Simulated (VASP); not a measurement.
Set up this calculation in VASP 6.6.1, as the native input.

* Task: single point
* Functional: r2SCAN
* Potentials or basis: VASP PAW PBE potentials, release 64 (Ta_pv)
* Cutoff: 550 eV
* k mesh: 18 × 18 × 8
* Occupations: gaussian, width 0.1 eV
* Spin: no spin polarisation
* Dipole correction: no
* Further INCAR settings: ALGO = Normal; EDIFF = 1e-06; NBANDS = 18

Crystal: Ta.

```
Ta
1.0
     2.86611    0.00000    0.00000
    -1.43306    2.48213    0.00000
     0.00000    0.00000    5.09210
Ta
2
Direct
  0.33333 0.66667 0.25000
  0.66667 0.33333 0.75000
```

This isn't the form of Ta at room conditions, which is bcc.

The input as run:

POSCAR

```
Ta
1.0
    2.8661127039      0.0000000000      0.0000000000
   -1.4330563519      2.4821264116      0.0000000000
    0.0000000000      0.0000000000      5.0920994807
Ta
2
Direct
    0.3333333333      0.6666666667      0.2500000000
    0.6666666667      0.3333333333      0.7500000000
```

INCAR.step1

```
PREC = Accurate
ENCUT = 550
ISMEAR = 0
SIGMA = 0.1
LREAL = F
LASPH = T
NELM = 120
NBANDS = 18
GGA = PE
ALGO = Normal
EDIFF = 1E-5
LWAVE = T
LCHARG = F
GGA_COMPAT = F
```

INCAR.step2

```
PREC = Accurate
ENCUT = 550
EDIFF = 1E-6
ISMEAR = 0
SIGMA = 0.1
LREAL = F
LASPH = T
NELM = 120
ALGO = Normal
ISIF = 2
LWAVE = F
LCHARG = T
METAGGA = R2SCAN
LMIXTAU = T
LELF = T
LVHAR = T
NBANDS = 18
ISTART = 1
GGA_COMPAT = F
```

KPOINTS

```
Automatic mesh
0
Gamma
  18 18 8
```

Potentials or basis: VASP PAW PBE potentials, release 64 (Ta_pv).

Run with:

```console
$ cat potpaw_PBE.64/Ta_pv/POTCAR > POTCAR
$ cp INCAR.step1 INCAR
$ mpirun -np 1 vasp_std > vasp.out
$ cp INCAR.step2 INCAR
$ mpirun -np 1 vasp_std > vasp.out
```

Results of the run:

| Item | Value |
| --- | --- |
| Pressure | 4.8 GPa |
| Band gap on the k mesh | zero (bands 11 and 12 overlap by 2.33 eV) |

Caveat: the cell stands under pressure; the PAW data sets were made with another functional, which shifts forces and pressure a little; spin-orbit coupling is left out, which moves the levels of the heavy elements.

It took 3.9 min on 1 thread of Intel Xeon 8481C, on a shared host, peak memory 0.25 GiB.
